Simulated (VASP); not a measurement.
# PbO in VASP: notebook

PbO is run at these levels: r2SCAN, PBE; tasks: single point.

Everything below comes from runs of VASP 6.6.1. Logs are shortened: lines on timing, memory, paths and dates and some standing lists are left out, and cuts for length are marked.

**1. The cell of the first run**

Symmetry: I-4m2, No. 119, tetragonal system. The conventional cell has a = 3.958 Å, b = 3.958 Å, c = 5.830 Å, α = 90.00°, β = 90.00°, γ = 90.00°. Pb (site symmetry -4m2) has 4 O at 2.46 Å within 3.2 Å. Within 3.2 Å of O (site symmetry -4m2) lie 4 Pb at 2.46 Å.

**2. Single point, r2SCAN (uniaxial z strain +4.2%)**

Contents of POSCAR:

```
PbO
1.0
    0.0000000000      2.7987768025      2.9152059175
    2.7987768025      0.0000000000      2.9152059175
    2.7987768025      2.7987768025      0.0000000000
Pb O
1 1
Direct
    0.0000000000      0.0000000000      0.0000000000
    0.2500000000      0.2500000000      0.2500000000
```

Contents of INCAR.step1:

```
  ALGO = Normal
  EDIFF = 1E-5
  ENCUT = 660
  GGA = PE
  GGA_COMPAT = False
  ISMEAR = 0
  LASPH = True
  LCHARG = False
  LREAL = False
  LWAVE = True
  NBANDS = 17
  NELM = 120
  PREC = Accurate
  SIGMA = 0.01
```

Contents of INCAR.step2:

```
  ALGO = Normal
  EDIFF = 1E-6
  ENCUT = 660
  GGA_COMPAT = False
  ISIF = 2
  ISMEAR = 0
  ISTART = 1
  LASPH = True
  LCHARG = True
  LELF = True
  LMIXTAU = True
  LREAL = False
  LVHAR = True
  LWAVE = False
  METAGGA = R2SCAN
  NBANDS = 17
  NELM = 120
  PREC = Accurate
  SIGMA = 0.01
```

Contents of KPOINTS:

```
k-points
0
Gamma
  8 8 8
```

Potentials or basis: VASP PAW PBE potentials, release 64 (Pb_d, O).

Command:

```sh
cat potpaw_PBE.64/Pb_d/POTCAR potpaw_PBE.64/O/POTCAR > POTCAR
cp INCAR.step1 INCAR
mpirun -np 1 vasp_std > vasp.out
cp INCAR.step2 INCAR
mpirun -np 1 vasp_std > vasp.out
```

OUTCAR:

```text
EDIFF = 1E-6
   ENCUT = 660
   ISIF = 2
   ISMEAR = 0
   ISTART = 1
   LASPH = True
   LREAL = False
   METAGGA = R2SCAN
   NELM = 120
   PREC = Accurate

 ion  position               nearest neighbor table
   1  0.000  0.000  0.000-   2 2.46   2 2.46   2 2.46   2 2.46
   2  0.250  0.250  0.250-   1 2.46   1 2.46   1 2.46   1 2.46

  LATTYP: Found a body centered tetragonal cell.
 ALAT       =     3.9580681122
 C/A-ratio  =     1.4730448466

  Lattice vectors:

 A1 = (  -2.7987768025,   0.0000000000,   2.9152059175)
 A2 = (   2.7987768025,   0.0000000000,   2.9152059175)
 A3 = (   0.0000000000,   2.7987768025,  -2.9152059175)

Analysis of symmetry for initial positions (statically):
=====================================================================
 Subroutine PRICEL returns:
 Original cell was already a primitive cell.

 Routine SETGRP: Setting up the symmetry group for a
 body centered tetragonal supercell.

 Subroutine GETGRP returns: Found  8 space group operations
 (whereof  8 operations were pure point group operations)
 out of a pool of 16 trial point group operations.

The static configuration has the point symmetry D_2d.

Analysis of symmetry for dynamics (positions and initial velocities):
=====================================================================
 Subroutine PRICEL returns:
 Original cell was already a primitive cell.

 Routine SETGRP: Setting up the symmetry group for a
 body centered tetragonal supercell.

 Subroutine GETGRP returns: Found  8 space group operations
 (whereof  8 operations were pure point group operations)
 out of a pool of 16 trial point group operations.

The dynamic configuration has the point symmetry D_2d.

 Subroutine INISYM returns: Found  8 space group operations
 (whereof  8 operations are pure point group operations),
 and found     1 'primitive' translations

----------------------------------------------------------------------------------------

                                     Primitive cell

  volume of cell :      45.6705

  direct lattice vectors                    reciprocal lattice vectors
     0.000000000  2.798776802  2.915205917    -0.178649473  0.178649473  0.171514471
     2.798776802  0.000000000  2.915205917     0.178649473 -0.178649473  0.171514471
     2.798776802  2.798776802  0.000000000     0.178649473  0.178649473 -0.171514471

  length of vectors
[... 80 lines left out ...]
   ENCUT  =  660.0 eV  48.51 Ry    6.96 a.u.   8.47  8.47  8.29*2*pi/ulx,y,z
   NELM   =    120;   NELMIN=  2; NELMDL=  0     # of ELM steps
   EDIFF  = 0.1E-05   stopping-criterion for ELM
   LREAL  =      F    real-space projection
   EDIFFG = 0.1E-04   stopping-criterion for IOM
   NSW    =      0    number of steps for IOM
   IBRION =     -1    ionic relax: 0-MD 1-quasi-New 2-CG
   NFREE  =      0    steps in history (QN), initial steepest desc. (CG)
   ISIF   =      2    stress and relaxation
   ISYM   =      2    0-nonsym 1-usesym 2-fastsym
   POTIM  = 0.5000    time-step for ionic-motion
   TEBEG  =    0.0;   TEEND  =   0.0 temperature during run
   PSTRESS=    0.0 pullay stress
   NELECT =      20.0000    total number of electrons
   NUPDOWN=      -1.0000    fix difference up-down
   EMIN   =  10.00;   EMAX   =-10.00  energy-range for DOS
   EFERMI =   0.00;   METHOD = LEGACY
   ISMEAR =     0;   SIGMA  =   0.01  broadening in eV -4-tet -1-fermi 0-gaus
   EFERMI_NEDOS =   21; number of points for ismear=-14 and -15
   IALGO  =     38    algorithm
   IMIX   =      4    mixing-type and parameters
     AMIX     =   0.40;   BMIX     =  1.00
     AMIX_MAG =   1.60;   BMIX_MAG =  1.00
  volume/ion in A,a.u.               =      22.84       154.10
  Fermi-wavevector in a.u.,A,eV,Ry     =   1.243196  2.349300 21.028295  1.545536
  Thomas-Fermi vector in A             =   2.377517
   LORBIT       =      0    0 simple, 1 ext, 2 COOP (PROOUT), +10 PAW based schemes
   METAGGA = R2SCAN    functional components
   LHFCALC =     F    Hartree Fock is set to
   AEXX    =    0.0000 exact exchange contribution
   IVDW    =     0    specifies the selected vdW correction
   LEPSILON=     F    determine dielectric tensor
   LRPA    =     F    only Hartree local field effects (RPA)
 non-spin polarized calculation
 Gauss-broadening in eV      SIGMA  =   0.01
  energy-cutoff  :      660.00
  volume of cell :       45.67
 maximum number of plane-waves:      1789
 NGX is ok and might be reduce to    36

 number of electron      19.9999999 magnetization

 Free energy of the ion-electron system (eV)
  ---------------------------------------------------
  ext. energy  EPLUGINS =         0.00000000
  ---------------------------------------------------
  free energy    TOTEN  =       -64.15694991 eV

  energy without entropy =      -64.15694991  energy(sigma->0) =      -64.15694991

 E-fermi :   4.1656     XC(G=0):  -9.7265

 val. band max:        4.0511715719   @ k =  -0.2500   0.5000   0.2500
 cond. band min:       4.7424017848   @ k =   0.5000   0.0000   0.5000
 fundamental gap:      0.6912302129
 Fermi energy:         4.1655840446

 k-point     1 :       0.0000    0.0000    0.0000
  band No.  band energies     occupation
      1     -14.3895      2.00000
      2     -12.9000      2.00000
      3     -12.8677      2.00000
      4     -12.8677      2.00000
      5     -12.7987      2.00000
      6     -12.7936      2.00000
[... 457 lines left out ...]
      4     -12.7972      2.00000
      5     -12.7632      2.00000
      6     -12.3962      2.00000
[... 9 lines left out ...]
     16      17.0050      0.00000
     17      18.0690      0.00000

 [... further k-points ...]

------------------------ aborting loop because EDIFF is reached ----------------------------------------

  FORCE on cell =-STRESS in cart. coord.  units (eV):
  Direction    XX          YY          ZZ          XY          YZ          ZX
  --------------------------------------------------------------------------------------
  -------------------------------------------------------------------------------------
  Total       -0.6673135     -0.6673135     -0.8210343      0.0000000      0.0000000      0.0000000
  in kB      -23.4101774    -23.4101774    -28.8028936      0.0000000      0.0000000      0.0000000
  external PRESSURE =     -25.2077495 kB  Pullay stress =       0.0000000 kB

 VOLUME and BASIS-vectors are now :
 -----------------------------------------------------------------------------
  energy-cutoff  :      660.00
  volume of cell :       45.67
      direct lattice vectors                 reciprocal lattice vectors
     0.000000000  2.798776802  2.915205917    -0.178649473  0.178649473  0.171514471
     2.798776802  0.000000000  2.915205917     0.178649473 -0.178649473  0.171514471
     2.798776802  2.798776802  0.000000000     0.178649473  0.178649473 -0.171514471

 POSITION                                       TOTAL-FORCE (eV/Angst)
 -----------------------------------------------------------------------------------
      0.00000      0.00000      0.00000         0.000000      0.000000     -0.000000
      1.39939      1.39939      1.45760        -0.000000     -0.000000      0.000000
 -----------------------------------------------------------------------------------
    total drift:                               -0.000000     -0.000000     -0.000000

  FREE ENERGIE OF THE ION-ELECTRON SYSTEM (eV)
  ---------------------------------------------------
  free  energy   TOTEN  =       -64.1569499142 eV

  energy  without entropy=      -64.1569499142  energy(sigma->0) =      -64.15694991
```

OUTCAR.step1:

```text
EDIFF = 1E-5
   ENCUT = 660
   GGA = PE
   ISMEAR = 0
   LASPH = True
[... 702 lines left out ...]
 -----------------------------------------------------------------------------------
      0.00000      0.00000      0.00000         0.000000      0.000000      0.000000
      1.39939      1.39939      1.45760        -0.000000     -0.000000      0.000000
 -----------------------------------------------------------------------------------
    total drift:                               -0.000000     -0.000000     -0.000000

  FREE ENERGIE OF THE ION-ELECTRON SYSTEM (eV)
  ---------------------------------------------------
  free  energy   TOTEN  =       -10.3559295970 eV

  energy  without entropy=      -10.3559295970  energy(sigma->0) =      -10.35592960
```

OSZICAR.step1:

```text
N       E                     dE             d eps       ncg     rms          rms(c)
DAV:   1     0.195227597855E+03    0.19523E+03   -0.11781E+04  2006   0.155E+03
DAV:   2     0.441347301795E+01   -0.19081E+03   -0.18080E+03  2128   0.377E+02
DAV:   3    -0.125468399094E+02   -0.16960E+02   -0.16852E+02  2495   0.117E+02
DAV:   4    -0.129395458540E+02   -0.39271E+00   -0.39242E+00  2527   0.193E+01
DAV:   5    -0.129522070325E+02   -0.12661E-01   -0.12660E-01  2717   0.341E+00    0.914E+00
DAV:   6    -0.107127588373E+02    0.22394E+01   -0.17529E+01  3030   0.300E+01    0.557E+00
DAV:   7    -0.103827007490E+02    0.33006E+00   -0.27072E+00  2462   0.128E+01    0.163E+00
DAV:   8    -0.105038421004E+02   -0.12114E+00   -0.99273E-01  2163   0.927E+00    0.239E+00
DAV:   9    -0.103551753824E+02    0.14867E+00   -0.27507E-01  2192   0.558E+00    0.378E-01
DAV:  10    -0.103557577644E+02   -0.58238E-03   -0.13374E-02  2301   0.881E-01    0.105E-01
DAV:  11    -0.103559575753E+02   -0.19981E-03   -0.64191E-04  2286   0.212E-01    0.539E-02
DAV:  12    -0.103559310307E+02    0.26545E-04   -0.43610E-04  2860   0.166E-01    0.230E-02
DAV:  13    -0.103559295970E+02    0.14338E-05   -0.78106E-05  2217   0.875E-02
   1 F= -.10355930E+02 E0= -.10355930E+02  d E =-.153733E-32
```

It took 5 min on 1 thread of Intel Xeon 8481C, shared host; peak memory 0.25 GiB.

Results:

```
Free energy            : -64.1569 eV
Pressure               : -2.5 GPa
Band gap on the k mesh : 0.69 eV (least direct gap 0.84 eV)
```

Stress tensor (GPa, compression positive):
```
-2.34  0.00  0.00
 0.00 -2.34  0.00
 0.00  0.00 -2.88
```

Levels at points of the mesh, in eV from the valence-band top:
| k point | band 8 | band 9 | band 10 | band 11 | band 12 | band 13 |
| --- | --- | --- | --- | --- | --- | --- |
| (0.00, 0.00, 0.00) | -2.30 | -2.19 | -2.19 | 5.46 | 5.46 | 5.59 |
| (0.50, 0.00, 0.00) | -2.74 | -2.60 | -2.16 | 2.61 | 5.57 | 5.84 |
| (0.50, 0.50, 0.00) | -3.32 | -3.32 | -0.11 | 0.73 | 6.19 | 6.19 |
| (0.50, 0.00, 0.50) | -3.47 | -3.44 | -0.25 | 0.69 | 5.81 | 6.27 |

Caveat: the cell differs from its parent crystal (uniaxial z strain +4.2%); the structure was generated, so it needn't be the stable form of PbO; the PAW data sets were made with another functional, which shifts forces and pressure a little; spin-orbit coupling is left out, which moves the levels of the heavy elements.

**3. Single point, PBE (strain along [111] -3.5%)**

Contents of INCAR:

```
SYSTEM = PbO
PREC     = Accurate       ! precision mode
ENCUT    = 600            ! plane-wave cutoff, eV
EDIFF    = 1E-6           ! SCF threshold, eV
ISMEAR   = -1             ! smearing method
SIGMA    = 0.02           ! smearing width, eV
LREAL    = .FALSE.        ! projectors in reciprocal space
LASPH    = .TRUE.         ! aspherical terms in the spheres
NELM     = 120            ! most SCF steps
ALGO     = Normal         ! electronic algorithm
ISIF     = 2              ! what is computed and relaxed
LWAVE    = .FALSE.        ! write WAVECAR
LCHARG   = .FALSE.        ! write CHGCAR
GGA      = PE             ! functional
NBANDS   = 17             ! bands
GGA_COMPAT= .FALSE.
```

Contents of KPOINTS:

```
regular mesh
0
G
  8 8 8
  0 0 0
```

Contents of POSCAR:

```
PbO
1.0
   -0.0643718665      2.7344049360      2.7344049360
    2.7344049360     -0.0643718665      2.7344049360
    2.7344049360      2.7344049360     -0.0643718665
Pb O
1 1
Direct
   -0.0022995981     -0.0022995981     -0.0022995981
    0.2522995981      0.2522995981      0.2522995981
```

Potentials or basis: VASP PAW PBE potentials, release 64 (Pb_d, O).

Command:

```sh
cat potpaw_PBE.64/Pb_d/POTCAR potpaw_PBE.64/O/POTCAR > POTCAR
mpirun -np 1 vasp_std > vasp.out
```

OUTCAR:

```text
SYSTEM = PbO
   PREC = Accurate
   ENCUT = 600
   EDIFF = 1E-6
   ISMEAR = -1
   LREAL = .FALSE.
   LASPH = .TRUE.
   NELM = 120
   ISIF = 2
   GGA = PE

 ion  position               nearest neighbor table
   1  0.998  0.998  0.998-   2 2.38   2 2.40   2 2.40   2 2.40
   2  0.252  0.252  0.252-   1 2.38   1 2.40   1 2.40   1 2.40

  LATTYP: Found a trigonal (rhomboedric) cell.
 ALAT       =     3.8675682858
 COS(alpha) =     0.4763265565

  Lattice vectors:

 A1 = (  -0.0643718665,   2.7344049360,   2.7344049360)
 A2 = (   2.7344049360,  -0.0643718665,   2.7344049360)
 A3 = (   2.7344049360,   2.7344049360,  -0.0643718665)

Analysis of symmetry for initial positions (statically):
=====================================================================
 Subroutine PRICEL returns:
 Original cell was already a primitive cell.

 Routine SETGRP: Setting up the symmetry group for a
 trigonal (rhombohedral) supercell.

 Subroutine GETGRP returns: Found  6 space group operations
 (whereof  6 operations were pure point group operations)
 out of a pool of 12 trial point group operations.

The static configuration has the point symmetry C_3v.

Analysis of symmetry for dynamics (positions and initial velocities):
=====================================================================
 Subroutine PRICEL returns:
 Original cell was already a primitive cell.

 Routine SETGRP: Setting up the symmetry group for a
 trigonal (rhombohedral) supercell.

 Subroutine GETGRP returns: Found  6 space group operations
 (whereof  6 operations were pure point group operations)
 out of a pool of 12 trial point group operations.

The dynamic configuration has the point symmetry C_3v.

 Subroutine INISYM returns: Found  6 space group operations
 (whereof  6 operations are pure point group operations),
[... 109 lines left out ...]
   EMIN   =  10.00;   EMAX   =-10.00  energy-range for DOS
   EFERMI =   0.00;   METHOD = LEGACY
   ISMEAR =    -1;   SIGMA  =   0.02  broadening in eV -4-tet -1-fermi 0-gaus
   EFERMI_NEDOS =   21; number of points for ismear=-14 and -15
   IALGO  =     38    algorithm
   IMIX   =      4    mixing-type and parameters
     AMIX     =   0.40;   BMIX     =  1.00
     AMIX_MAG =   1.60;   BMIX_MAG =  1.00
  volume/ion in A,a.u.               =      21.17       142.84
  Fermi-wavevector in a.u.,A,eV,Ry     =   1.275036  2.409469 22.119223  1.625717
  Thomas-Fermi vector in A             =   2.407771
   LORBIT       =      0    0 simple, 1 ext, 2 COOP (PROOUT), +10 PAW based schemes
   GGA     = PE    functional components
   LHFCALC =     F    Hartree Fock is set to
   AEXX    =    0.0000 exact exchange contribution
   IVDW    =     0    specifies the selected vdW correction
   LEPSILON=     F    determine dielectric tensor
   LRPA    =     F    only Hartree local field effects (RPA)
 non-spin polarized calculation
  energy-cutoff  :      600.00
  volume of cell :       42.33
 maximum number of plane-waves:      1425
   NGX = 15   NGY = 15   NGZ = 15

 number of electron      20.0000003 magnetization

 Free energy of the ion-electron system (eV)
  ---------------------------------------------------
  ext. energy  EPLUGINS =         0.00000000
  ---------------------------------------------------
  free energy    TOTEN  =       -10.31244637 eV

  energy without entropy =      -10.31244598  energy(sigma->0) =      -10.31244617

 E-fermi :   5.2986     XC(G=0):  -9.5088

 val. band max:        5.0950823029   @ k =  -0.2500   0.5000   0.2500
 cond. band min:       5.4880141718   @ k =   0.5000   0.5000   0.0000
 fundamental gap:      0.3929318689
 Fermi energy:         5.2986379926

 k-point     1 :       0.0000    0.0000    0.0000
  band No.  band energies     occupation
      1     -12.8603      2.00000
      2     -11.3663      2.00000
      3     -11.3663      2.00000
      4     -11.3583      2.00000
      5     -11.2469      2.00000
      6     -11.2469      2.00000
[... 457 lines left out ...]
      4     -11.2483      2.00000
      5     -11.2254      2.00000
      6     -10.8526      2.00000
[... 9 lines left out ...]
     16      16.6302      0.00000
     17      19.5332      0.00000

 [... further k-points ...]

------------------------ aborting loop because EDIFF is reached ----------------------------------------

  FORCE on cell =-STRESS in cart. coord.  units (eV):
  Direction    XX          YY          ZZ          XY          YZ          ZX
  --------------------------------------------------------------------------------------
  -------------------------------------------------------------------------------------
  Total        1.3005035      1.3005035      1.3005035     -0.0994338     -0.0994338     -0.0994338
  in kB       49.2192542     49.2192542     49.2192542     -3.7632009     -3.7632009     -3.7632009
  external PRESSURE =      49.2192542 kB  Pullay stress =       0.0000000 kB

 VOLUME and BASIS-vectors are now :
 -----------------------------------------------------------------------------
  energy-cutoff  :      600.00
  volume of cell :       42.33
      direct lattice vectors                 reciprocal lattice vectors
    -0.064371866  2.734404936  2.734404936    -0.176521592  0.180777354  0.180777354
     2.734404936 -0.064371866  2.734404936     0.180777354 -0.176521592  0.180777354
     2.734404936  2.734404936 -0.064371866     0.180777354  0.180777354 -0.176521592

 POSITION                                       TOTAL-FORCE (eV/Angst)
 -----------------------------------------------------------------------------------
      5.39201      5.39201      5.39201        -0.014523     -0.014523     -0.014523
      1.36354      1.36354      1.36354         0.014523      0.014523      0.014523
 -----------------------------------------------------------------------------------
    total drift:                               -0.000030     -0.000030     -0.000030

  FREE ENERGIE OF THE ION-ELECTRON SYSTEM (eV)
  ---------------------------------------------------
  free  energy   TOTEN  =       -10.3124463699 eV

  energy  without entropy=      -10.3124459767  energy(sigma->0) =      -10.31244617
```

OSZICAR:

```text
N       E                     dE             d eps       ncg     rms          rms(c)
DAV:   1     0.182877586837E+03    0.18288E+03   -0.10965E+04  2234   0.146E+03
DAV:   2     0.254891107368E+01   -0.18033E+03   -0.17122E+03  2366   0.368E+02
DAV:   3    -0.124492250558E+02   -0.14998E+02   -0.14900E+02  2646   0.111E+02
DAV:   4    -0.128018691531E+02   -0.35264E+00   -0.35242E+00  2784   0.182E+01
DAV:   5    -0.128129147518E+02   -0.11046E-01   -0.11045E-01  3012   0.313E+00    0.905E+00
DAV:   6    -0.105937422818E+02    0.22192E+01   -0.15944E+01  3363   0.308E+01    0.501E+00
DAV:   7    -0.103357142846E+02    0.25803E+00   -0.21934E+00  2725   0.119E+01    0.156E+00
DAV:   8    -0.103915271692E+02   -0.55813E-01   -0.63135E-01  2312   0.734E+00    0.194E+00
DAV:   9    -0.103122002952E+02    0.79327E-01   -0.12060E-01  2398   0.363E+00    0.317E-01
DAV:  10    -0.103123820052E+02   -0.18171E-03   -0.76259E-03  2557   0.670E-01    0.980E-02
DAV:  11    -0.103124449676E+02   -0.62962E-04   -0.44268E-04  2479   0.178E-01    0.370E-02
DAV:  12    -0.103124465179E+02   -0.15502E-05   -0.15341E-04  2880   0.860E-02    0.157E-02
DAV:  13    -0.103124463898E+02    0.12810E-06   -0.30731E-05  2821   0.585E-02    0.498E-03
DAV:  14    -0.103124463699E+02    0.19916E-07   -0.54564E-06  2395   0.268E-02
   1 F= -.10312446E+02 E0= -.10312446E+02  d E =-.393188E-06
```

Run time: 33 s. Hardware: 1 thread of Intel Xeon 8481C, shared host; peak memory 0.21 GiB.

What came out:

```yaml
Free_energy: -10.3124 eV
Pressure: 4.9 GPa
Largest_force: 0.025 eV/Å
Band_gap_on_the_k_mesh: 0.39 eV (least direct gap 0.61 eV)
```

Forces on the atoms (eV/Å):
```
Pb  -0.015 -0.015 -0.015
O    0.015  0.015  0.015
```

Caveat: the cell differs from its parent crystal (strain along [111] -3.5%); the cell stands under pressure; the structure was generated, so it needn't be the stable form of PbO; spin-orbit coupling is left out, which moves the levels of the heavy elements.
